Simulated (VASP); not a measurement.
Set up this calculation in VASP 6.6.1, as the native input.

| Quantity | Value |
| --- | --- |
| Task | single point |
| Functional | PBE |
| Potentials or basis | VASP PAW PBE potentials, release 64 (Nb_sv, H) |
| Cutoff | 520 eV |
| k mesh | 3 × 3 × 3 |
| Occupations | gaussian, width 0.1 eV |
| Spin | no spin polarisation |
| Dipole correction | no |
| Further INCAR settings | LREAL = Auto; ALGO = Normal; EDIFF = 1e-06; NBANDS = 230 |

The structure of Nb32H (a cell with a defect) lies in POSCAR:

```
Nb32H
1.0
    6.6222320028      6.6222320028      0.0000000000
    6.6222320028      0.0000000000     -6.6222320028
    0.0000000000      6.6222320028     -6.6222320028
Nb H
32 1
Direct
    0.0001443990      0.5005662736      0.4990146888
    0.1261474443      0.6266481810      0.6229789607
    0.2516903218      0.7488750194      0.7496427195
    0.3831564067      0.8674112115      0.8730164609
    0.0005057872      0.4999657885      0.0007761259
    0.1245443378      0.6249368639      0.1247083782
    0.2506984898      0.7488938422      0.2507418216
    0.3760895277      0.8744593812      0.3752660920
   -0.0000019208      0.0004859102      0.5014378782
    0.1255377515      0.1249780677      0.6236384010
    0.2521916689      0.2572755659      0.7422906998
    0.3755803715      0.3759639975      0.8736244712
   -0.0066703256     -0.0016647643      0.0012390490
    0.1239681294      0.1265900732      0.1321112709
    0.2500128114      0.2505231643      0.2513918951
    0.3761691550      0.3766359683      0.3729476190
    0.5012743082      0.5008149979      0.4987791831
    0.6265380546      0.6240019320      0.6238237354
    0.7523494160      0.7481914244      0.7490579383
    0.8739117002      0.8744088855      0.8752026347
    0.5023297180      0.4981602807     -0.0009096826
    0.6262296025      0.6243277668      0.1251262232
    0.7497409168      0.7493039390      0.2502991059
    0.8745894628      0.8749188403      0.3746630055
    0.5016553130     -0.0011808292      0.4996591272
    0.6255771510      0.1259929328      0.6236360075
    0.7499817618      0.2504331932      0.7491539107
    0.8745607597      0.3759440111      0.8745878774
    0.5016662943     -0.0001084431     -0.0002707217
    0.6238982154      0.1244112561      0.1252087793
    0.7505820960      0.2499857390      0.2507156439
    0.8747750661      0.3757635679      0.3755750361
    0.1884238095      0.0621987943      0.9373320286
```

This cell differs from its parent crystal: with an interstitial atom, then relaxed in part.

The input as run:

INCAR

```
  PREC = Accurate
  ENCUT = 520
  EDIFF = 1E-6
  ISMEAR = 0
  SIGMA = 0.1
  LREAL = Auto
  LASPH = True
  NELM = 100
  ALGO = Normal
  ISIF = 2
  LWAVE = False
  LCHARG = False
  GGA = PE
  NBANDS = 230
  LUSENCCL = False
```

KPOINTS

```
Automatic mesh
0
Gamma
  3 3 3
```

Potentials or basis: VASP PAW PBE potentials, release 64 (Nb_sv, H).

The run is started by

```bash
$ cat potpaw_PBE.64/Nb_sv/POTCAR potpaw_PBE.64/H/POTCAR > POTCAR
$ mpirun -np 1 vasp_std > vasp.out
```

It gave:

| Property | Result |
| --- | --- |
| Pressure | 0.0 GPa |
| Largest force | 0.007 eV/Å |
| Band gap on the k mesh | zero (an odd number of electrons rules out a gap without spin polarisation) |

Caveat: the cell differs from its parent crystal (with an interstitial atom, then relaxed in part).

Run time: 2.8 min on 1 × NVIDIA H100 80GB with 1 thread of Intel Xeon 8481C, on a shared host, peak memory 2.2 GiB.
